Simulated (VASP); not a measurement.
Runs of VASP 6.6.1 on Sc. The structure is that of space group Fm-3m (No. 225), or close to it. The cells are those of the table. 

```tsv
task	cell	k mesh for the DOS	occupations for the DOS	gap on the mesh (eV)	pressure (GPa)
single point	a = 3.298 Å, angles 60.0°, 1 atom	-	-	none	-1.4
single point	a = 3.233 Å, angles 60.0°, 1 atom	-	-	none	1.7
single point	a = 3.200 Å, angles 60.0°, 1 atom	-	-	none	3.5
single point	a = 3.330 Å, angles 60.0°, 1 atom	-	-	none	(a)
```

Alike in all rows: level PBE; potentials or basis VASP PAW PBE potentials, release 64 (Sc_sv); no spin polarisation; k mesh 13 × 13 × 13; cutoff (eV) 520; smearing fermi-dirac 0.03 eV.

**Question.** Estimate the missing entries.

**Answer.** (a) -2.7.

A gap of «none» marks levels without a gap at the run's occupations.

Cost: 4 timed runs behind this (PBE single point) took 8.8 to 19 s of wall time each, on one MPI rank of Intel Xeon 6975P-C (Granite Rapids). Launch command: `mpirun -np 1 vasp_std > vasp.out`. The hosts were shared, so the times are rough.
